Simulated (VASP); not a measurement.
# BaIrF5 (P1) in VASP: single point with PBE

Aim: the single point of BaIrF5 with PBE.

Everything below comes from runs of VASP 6.6.1. Logs are shortened: lines on timing, memory, paths and dates and some standing lists are left out, and cuts for length are marked.

**1. The cell of the first run**

The typed cell holds 7 atoms: a = 4.966 Å, b = 4.966 Å, c = 4.966 Å, α = 97.68°, β = 97.68°, γ = 97.68°.

**2. Single point, PBE**

INCAR reads:

```
ALGO = Normal
EDIFF = 1E-6
ENCUT = 520
GGA = PE
GGA_COMPAT = F
ISIF = 2
ISMEAR = -1
LASPH = T
LCHARG = T
LELF = T
LREAL = F
LVHAR = T
LWAVE = F
NBANDS = 36
NELM = 120
PREC = Accurate
SIGMA = 0.1
```

KPOINTS reads:

```
k-points
0
Gamma
  3 3 3
```

POSCAR reads:

```
BaIrF5
1.0
    3.7388330000      2.1586210000      2.4541690000
   -3.7388330000      2.1586210000      2.4541690000
    0.0000000000     -4.3172320000      2.4541690000
Ir F Ba
1 5 1
Direct
   -0.0008196852      0.0012001964      0.0013414566
    0.4991788674      0.5013014549      1.0013357711
    0.9479655498      0.2981379164      0.2711897601
    0.2965583077      0.9500908404      0.2707223125
    0.0504247546      0.7042413332      0.7315180340
    0.7018446221      0.0523162800      0.7319225746
    0.4991471188      0.5012533910      0.5013273664
```

Potentials or basis: VASP PAW PBE potentials, release 64 (Ir, F, Ba_sv).

Launch:

```console
$ cat potpaw_PBE.64/Ir/POTCAR potpaw_PBE.64/F/POTCAR potpaw_PBE.64/Ba_sv/POTCAR > POTCAR
$ mpirun -np 1 vasp_std > vasp.out
```

OUTCAR:

```text
EDIFF = 1E-6
   ENCUT = 520
   GGA = PE
   ISIF = 2
   ISMEAR = -1
   LASPH = T
   LREAL = F
   NELM = 120
   PREC = Accurate

 ion  position               nearest neighbor table
   1  0.999  0.001  0.001-   6 1.92   4 1.92   3 1.92   5 1.92   7 3.68   7 3.68
   2  0.499  0.501  0.001-   7 2.48   7 2.48
   3  0.948  0.298  0.271-   1 1.92   7 2.82   7 2.87
   4  0.297  0.950  0.271-   1 1.92   7 2.82   7 2.88
   5  0.050  0.704  0.732-   1 1.92   7 2.82   7 2.87
   6  0.702  0.052  0.732-   1 1.92   7 2.82   7 2.88
   7  0.499  0.501  0.501-   2 2.48   2 2.48   6 2.82   4 2.82   3 2.82   5 2.82   5 2.87   3 2.87
                             4 2.88   6 2.88   1 3.68   1 3.68

  LATTYP: Found a trigonal (rhomboedric) cell.
 ALAT       =     4.9660308400
 COS(alpha) =    -0.1336612590

  Lattice vectors:

 A1 = (   3.7388330000,   2.1586210000,   2.4541690000)
 A2 = (  -3.7388330000,   2.1586210000,   2.4541690000)
 A3 = (   0.0000000000,  -4.3172320000,   2.4541690000)

Analysis of symmetry for initial positions (statically):
=====================================================================
 Subroutine PRICEL returns:
 Original cell was already a primitive cell.

 Routine SETGRP: Setting up the symmetry group for a
 trigonal (rhombohedral) supercell.

 Subroutine GETGRP returns: Found  1 space group operations
 (whereof  1 operations were pure point group operations)
 out of a pool of 12 trial point group operations.

The static configuration has the point symmetry C_1 .

Analysis of symmetry for dynamics (positions and initial velocities):
=====================================================================
 Subroutine PRICEL returns:
 Original cell was already a primitive cell.

 Routine SETGRP: Setting up the symmetry group for a
 trigonal (rhombohedral) supercell.

 Subroutine GETGRP returns: Found  1 space group operations
 (whereof  1 operations were pure point group operations)
 out of a pool of 12 trial point group operations.

The dynamic configuration has the point symmetry C_1 .

 Subroutine INISYM returns: Found  1 space group operations
 (whereof  1 operations are pure point group operations),
 and found     1 'primitive' translations

----------------------------------------------------------------------------------------

                                     Primitive cell

  volume of cell :     118.8413

  direct lattice vectors                    reciprocal lattice vectors
     3.738833000  2.158621000  2.454169000     0.133731568  0.077209906  0.135823196
    -3.738833000  2.158621000  2.454169000    -0.133731568  0.077209906  0.135823196
     0.000000000 -4.317232000  2.454169000     0.000000000 -0.154419812  0.135823510

  length of vectors
     4.966030840  4.966030840  4.966028355     0.205653695  0.205653695  0.205653845

  position of ions in fractional coordinates (direct lattice)
     0.999180315  0.001200196  0.001341457
     0.499178867  0.501301455  0.001335771
     0.947965550  0.298137916  0.271189760
     0.296558308  0.950090840  0.270722312
     0.050424755  0.704241333  0.731518034
     0.701844622  0.052316280  0.731922575
     0.499147119  0.501253391  0.501327366

  ion indices of the primitive-cell ions
   primitive index   ion index
                 1           1
                 2           2
                 3           3
                 4           4
                 5           5
                 6           6
                 7           7

----------------------------------------------------------------------------------------

 KPOINTS: k-points

Automatic generation of k-mesh.
 Grid dimensions read from file:
 generate k-points for:    3    3    3

 Generating k-lattice:

  Cartesian coordinates                     Fractional coordinates (reciprocal lattice)
     0.044577189  0.025736635  0.045274399     0.333333333 -0.000000000  0.000000000
    -0.044577189  0.025736635  0.045274399    -0.000000000  0.333333333  0.000000000
     0.000000000 -0.051473271  0.045274503     0.000000000  0.000000000  0.333333333

  Length of vectors
     0.068551232  0.068551232  0.068551282

  Shift w.r.t. Gamma in fractional coordinates (k-lattice)
     0.000000000  0.000000000  0.000000000

 Subroutine IBZKPT returns following result:
 ===========================================

 Found     14 irreducible k-points:

 Following reciprocal coordinates:
            Coordinates               Weight
  0.000000  0.000000  0.000000      1.000000
  0.333333 -0.000000 -0.000000      2.000000
 -0.000000  0.333333 -0.000000      2.000000
  0.000000  0.000000  0.333333      2.000000
  0.333333  0.333333 -0.000000      2.000000
 -0.333333  0.000000 -0.333333      2.000000
 -0.000000  0.333333  0.333333      2.000000
 -0.333333  0.333333  0.000000      2.000000
  0.333333 -0.000000 -0.333333      2.000000
  0.000000 -0.333333  0.333333      2.000000
  0.333333  0.333333  0.333333      2.000000
 -0.333333  0.333333  0.333333      2.000000
  0.333333 -0.333333  0.333333      2.000000
  0.333333  0.333333 -0.333333      2.000000
   k-points           NKPTS =     14   k-points in BZ     NKDIM =     14   number of bands    NBANDS=     36
   number of dos      NEDOS =    301   number of ions     NIONS =      7
   total plane-waves  NPLWV =  64000
   dimension x,y,z NGX =    40 NGY =   40 NGZ =   40
   dimension x,y,z NGXF=    80 NGYF=   80 NGZF=   80
   ions per type =               1   5   1
   NGX,Y,Z   is equivalent  to a cutoff of  13.39, 13.39, 13.39 a.u.
   NGXF,Y,Z  is equivalent  to a cutoff of  26.78, 26.78, 26.78 a.u.
 SYSTEM =  unknown system
   PREC   = accura    normal or accurate (medium, high low for compatibility)
   ISTART =      0    job   : 0-new  1-cont  2-samecut
   ICHARG =      2    charge: 1-file 2-atom 10-const
   ISPIN  =      1    spin polarized calculation?
   LNONCOLLINEAR =      F non collinear calculations
   LSORBIT =      F    spin-orbit coupling
   LASPH  =      T    aspherical Exc in radial PAW
   ENCUT  =  520.0 eV  38.22 Ry    6.18 a.u.   9.23  9.23  9.23*2*pi/ulx,y,z
   NELM   =    120;   NELMIN=  2; NELMDL= -5     # of ELM steps
   EDIFF  = 0.1E-05   stopping-criterion for ELM
   LREAL  =      F    real-space projection
   EDIFFG = 0.1E-04   stopping-criterion for IOM
   NSW    =      0    number of steps for IOM
   IBRION =     -1    ionic relax: 0-MD 1-quasi-New 2-CG
   NFREE  =      0    steps in history (QN), initial steepest desc. (CG)
   ISIF   =      2    stress and relaxation
   ISYM   =      2    0-nonsym 1-usesym 2-fastsym
   POTIM  = 0.5000    time-step for ionic-motion
   TEBEG  =    0.0;   TEEND  =   0.0 temperature during run
   PSTRESS=    0.0 pullay stress
   NELECT =      54.0000    total number of electrons
   NUPDOWN=      -1.0000    fix difference up-down
   EMIN   =  10.00;   EMAX   =-10.00  energy-range for DOS
   EFERMI =   0.00;   METHOD = LEGACY
   ISMEAR =    -1;   SIGMA  =   0.10  broadening in eV -4-tet -1-fermi 0-gaus
   EFERMI_NEDOS =   21; number of points for ismear=-14 and -15
   IALGO  =     38    algorithm
   IMIX   =      4    mixing-type and parameters
     AMIX     =   0.40;   BMIX     =  1.00
     AMIX_MAG =   1.60;   BMIX_MAG =  1.00
  volume/ion in A,a.u.               =      16.98       114.57
  Fermi-wavevector in a.u.,A,eV,Ry     =   1.258588  2.378386 21.552223  1.584044
  Thomas-Fermi vector in A             =   2.392190
   LORBIT       =      0    0 simple, 1 ext, 2 COOP (PROOUT), +10 PAW based schemes
   GGA     = PE    functional components
   LHFCALC =     F    Hartree Fock is set to
   AEXX    =    0.0000 exact exchange contribution
   IVDW    =     0    specifies the selected vdW correction
   LEPSILON=     F    determine dielectric tensor
   LRPA    =     F    only Hartree local field effects (RPA)
 non-spin polarized calculation
  energy-cutoff  :      520.00
  volume of cell :      118.84
 maximum number of plane-waves:      3204
 NGX is ok and might be reduce to    40
   NGX = 19   NGY = 19   NGZ = 19

 number of electron      53.9999991 magnetization

 Free energy of the ion-electron system (eV)
  ---------------------------------------------------
  ext. energy  EPLUGINS =         0.00000000
  ---------------------------------------------------
  free energy    TOTEN  =       -35.08597343 eV

  energy without entropy =      -34.69573147  energy(sigma->0) =      -34.89085245

 E-fermi :   0.2543     XC(G=0):  -9.1060

 val. band max:        0.2445034201   @ k =   0.0000   0.0000   0.3333
 cond. band min:       0.2556424469   @ k =   0.3333  -0.0000  -0.3333
 fundamental gap:      0.0111390268
 Fermi energy:         0.2543325217

 k-point     1 :       0.0000    0.0000    0.0000
  band No.  band energies     occupation
      1     -24.9978      2.00000
      2     -23.1795      2.00000
      3     -23.0022      2.00000
      4     -22.7456      2.00000
      5     -22.6549      2.00000
      6     -19.8455      2.00000
[... 28 lines left out ...]
     35       8.4113      0.00000
     36       9.2258      0.00000

 k-point     2 :       0.3333   -0.0000   -0.0000
  band No.  band energies     occupation
      1     -24.9490      2.00000
      2     -23.2528      2.00000
      3     -22.9745      2.00000
      4     -22.7444      2.00000
      5     -22.6836      2.00000
      6     -19.8437      2.00000
[... 28 lines left out ...]
     35       8.6888      0.00000
     36       9.1945      0.00000

 k-point     3 :      -0.0000    0.3333   -0.0000
  band No.  band energies     occupation
      1     -24.9490      2.00000
      2     -23.2529      2.00000
      3     -22.9744      2.00000
      4     -22.7446      2.00000
      5     -22.6834      2.00000
      6     -19.8437      2.00000
[... 28 lines left out ...]
     35       8.6891      0.00000
     36       9.1931      0.00000
[... 352 lines left out ...]
 k-point    13 :       0.3333   -0.3333    0.3333
  band No.  band energies     occupation
      1     -24.8704      2.00000
      2     -23.2295      2.00000
      3     -23.0083      2.00000
      4     -22.7965      2.00000
      5     -22.6780      2.00000
      6     -20.0063      2.00000
[... 28 lines left out ...]
     35       9.0866      0.00000
     36       9.5515      0.00000

 k-point    14 :       0.3333    0.3333   -0.3333
  band No.  band energies     occupation
      1     -24.8741      2.00000
      2     -23.2299      2.00000
      3     -23.0592      2.00000
      4     -22.7596      2.00000
      5     -22.6511      2.00000
      6     -20.0084      2.00000
[... 28 lines left out ...]
     35       8.5151      0.00000
     36       9.9168      0.00000

------------------------ aborting loop because EDIFF is reached ----------------------------------------

  FORCE on cell =-STRESS in cart. coord.  units (eV):
  Direction    XX          YY          ZZ          XY          YZ          ZX
  --------------------------------------------------------------------------------------
  -------------------------------------------------------------------------------------
  Total        3.3522067      1.2788139      3.6151057      0.0004693     -1.0776360     -0.0015651
  in kB       45.1932798     17.2405221     48.7375927      0.0063272    -14.5283118     -0.0211000
  external PRESSURE =      37.0571315 kB  Pullay stress =       0.0000000 kB

 VOLUME and BASIS-vectors are now :
 -----------------------------------------------------------------------------
  energy-cutoff  :      520.00
  volume of cell :      118.84
      direct lattice vectors                 reciprocal lattice vectors
     3.738833000  2.158621000  2.454169000     0.133731568  0.077209906  0.135823196
    -3.738833000  2.158621000  2.454169000    -0.133731568  0.077209906  0.135823196
     0.000000000 -4.317232000  2.454169000     0.000000000 -0.154419812  0.135823510

 POSITION                                       TOTAL-FORCE (eV/Angst)
 -----------------------------------------------------------------------------------
      3.73128      2.15365      2.45839         0.001645      0.000239     -0.000093
     -0.00794      2.15389      2.45863         0.000876     -0.000253      0.000697
      2.42960      1.51908      3.72369        -0.155454     -0.078190      0.135782
     -2.44345      1.52227      3.72389         0.153483     -0.078060      0.136002
     -2.44451     -1.52909      3.64735         0.153469      0.077996     -0.136641
      2.42848     -1.53193      3.64710        -0.155104      0.078474     -0.135728
     -0.00788     -0.00486      3.68549         0.001086     -0.000204     -0.000019
 -----------------------------------------------------------------------------------
    total drift:                               -0.000746      0.001175     -0.000734

  FREE ENERGIE OF THE ION-ELECTRON SYSTEM (eV)
  ---------------------------------------------------
  free  energy   TOTEN  =       -35.0859734279 eV

  energy  without entropy=      -34.6957314728  energy(sigma->0) =      -34.89085245
```

Wall time 56 s (1 thread of Intel Xeon (Emerald Rapids), shared host); peak memory 0.27 GiB.

Results:

```yaml
Free_energy: -35.0860 eV
Pressure: 3.7 GPa
Largest_force: 0.221 eV/Å
Band_gap_on_the_k_mesh: zero (bands 27 and 28 overlap by 0.05 eV)
```

Forces in eV/Å, atoms in the order of the input:
```
Ir   0.002  0.000  0.000
F    0.001  0.000  0.001
F   -0.155 -0.078  0.136
F    0.153 -0.078  0.136
F    0.153  0.078 -0.137
F   -0.155  0.078 -0.136
Ba   0.001  0.000  0.000
```

Stress tensor (GPa, compression positive):
```
 4.52  0.00  0.00
 0.00  1.72 -1.45
 0.00 -1.45  4.87
```

Levels at points of the mesh, in eV from the Fermi level:
| k point | band 26 | band 27 | band 28 | band 29 | band 30 | band 31 |
| --- | --- | --- | --- | --- | --- | --- |
| (0.00, 0.00, 0.00) | -0.17 | -0.05 | -0.03 | 3.10 | 4.43 | 6.93 |

Caveat: the k points lie up to 0.43 Å⁻¹ apart; spin-orbit coupling is left out, which moves the levels of the heavy elements.
